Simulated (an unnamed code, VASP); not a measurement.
Si3N4: VASP beside the unnamed code

```
Si N
1.0
    -3.28438    3.28438    3.28438
     3.28438   -3.28438    3.28438
     3.28438    3.28438   -3.28438
Si N
6 8
Direct
  0.25000 0.12500 0.87500
  0.87500 0.25000 0.12500
  0.75000 0.37500 0.62500
  0.62500 0.75000 0.37500
  0.12500 0.87500 0.25000
  0.37500 0.62500 0.75000
  0.56618 0.56618 0.56618
  0.43382 0.50000 0.00000
  0.50000 0.00000 0.93382
  0.00000 0.43382 0.50000
  0.93382 0.50000 0.00000
  0.06618 0.06618 0.06618
  0.00000 0.93382 0.50000
  0.50000 0.00000 0.43382
```

Alike in both runs: functional r2SCAN; k mesh 6 × 6 × 6; occupations gaussian, width 0.02 eV; no spin polarisation.

The unnamed code relaxed the structure, and its values are those at the end. VASP's run is a single point on that final structure, the one shown.

|  | VASP | unnamed code |
| --- | --- | --- |
| version | VASP 6.6.1 | unnamed code |
| potentials or method | VASP PAW PBE potentials, release 64 (Si, N) | scalar-relativistic, plane waves, PAW |
| plane-wave cutoff (eV) | 520 | 500 |
| valence electrons in the cell | 64 | 64 |

The unnamed code gave:

| Quantity | Value |
| --- | --- |
| gap on the k mesh at the Fermi level (eV) | 4.49 |
| least direct gap on the mesh (eV) | 4.70 |
| pressure (GPa) | -14.3 |

Q: What did VASP give for the same quantities?

A: gap on the k mesh at the Fermi level (eV): 4.49; least direct gap on the mesh (eV): 4.70; pressure (GPa): -14.5.

VASP's potentials were made for PBE, not for r2SCAN. The unnamed code's warnings: stress scf threshold loose.

Cost of the runs:

|  | VASP | unnamed code |
| --- | --- | --- |
| wall time | not given | 34 s |
| run on | 1 core | 4 threads |
| processor | AMD EPYC 9755 | Intel Xeon at 2.5 GHz (Skylake/Cascade Lake) |
| launch command | `mpirun -np 1 vasp_std > vasp.out` | `dft run input.yaml --threads 4 --pin off --max-ram 10240MiB --backend cpu --events-out ev --progress --plain --runs-dir out` |

Each run was timed once on a host shared with other jobs, which can slow it. The unnamed code's time covers its whole relaxation, of 3 steps. The unnamed code was a development build.
